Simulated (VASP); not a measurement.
Runs of VASP 6.6.1 on AlGaAs2. The structure is tetragonal, space group P-4m2 (No. 115). The conventional cell has a = 4.016 Å, b = 4.016 Å, c = 5.662 Å, α = 90.00°, β = 90.00°, γ = 90.00°. Al (site symmetry -4m2) has 4 As at 2.45 Å within 3.2 Å. Within 3.2 Å of As (site symmetry 2mm) lie 2 Al at 2.45 Å and 2 Ga at 2.46 Å. Ga (site symmetry -4m2) has 4 As at 2.46 Å within 3.2 Å. 

```csv
level,potentials or basis,k mesh,cutoff (eV),grid for exact exchange (PRECFOCK),share of exact exchange,screening parameter,gap on the mesh (eV),pressure (GPa),largest force (eV/Å)
PBE,"VASP PAW PBE potentials, release 64 (Al, As, Ga_d)",2 × 2 × 2,500,-,-,-,1.02,4.4,0.27
HSE06,"VASP PAW PBE potentials, release 64 (Al, As, Ga_d)",4 × 4 × 2,400,Normal,0.25,0.2079 1/Å,1.87,0.1,0.04
LDA,"VASP PAW LDA potentials, release 64 (Al, As, Ga_d)",4 × 4 × 2,500,-,-,-,0.90,(b),0.04
PBE,"VASP PAW PBE potentials, release 64 (Al, As, Ga_d)",6 × 6 × 4,500,-,-,-,1.07,(a),0.06
```

Alike in all rows: task single point; no spin polarisation; cell as given; smearing gaussian 0.01 eV.

Question: Estimate the missing entries.

Answer: (a) 2.5; (b) -1.8.

Caveats: some runs use coarse meshes; the PAW data sets were made with another functional, which shifts forces and pressure a little (at least some runs).

A k mesh can miss the band edges, and the runs leave out spin-orbit coupling on As, Ga.

Wall-clock times with 4 atoms in the input: PBE single point (2 runs), 18 to 66 s each on one MPI rank of Intel Xeon 8481C; LDA single point, 42 s on one MPI rank of Intel Xeon (Emerald Rapids); HSE06 single point, 12 min on one MPI rank of Intel Xeon (Emerald Rapids). Launch command: `mpirun -np 1 vasp_std > vasp.out`. Each time covers all that its run computed. The hosts were shared with other jobs.
